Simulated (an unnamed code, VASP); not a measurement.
LiH in VASP and in the unnamed code

```
CELL_PARAMETERS angstrom
2.92117 0.00000 0.00000
0.00000 2.92117 0.00000
0.00000 0.00000 2.92117
ATOMIC_POSITIONS crystal
Li 0.00000 0.00000 0.00000
H 0.50000 0.50000 0.50000
```

Alike in both runs: task single point; functional PBE; k mesh 6 × 6 × 6; occupations gaussian, width 0.1 eV; no spin polarisation.

```csv
,VASP,unnamed code
version,VASP 6.6.1,unnamed code
potentials or method,"VASP PAW PBE potentials, release 64 (Li_sv, H)","scalar-relativistic, plane waves, PAW"
plane-wave cutoff (eV),750,420
valence electrons in the cell,4,4
```

The unnamed code gave:

* gap on the k mesh at the Fermi level (eV): 0.86
* least direct gap on the mesh (eV): 3.83
* pressure (GPa): -7.5

Problem. What did VASP give for the same quantities?

Solution. gap on the k mesh at the Fermi level (eV): 0.87; least direct gap on the mesh (eV): 3.83; pressure (GPa): -7.6.

The functional is the same, so the differences come from potentials, cutoffs and numerics.
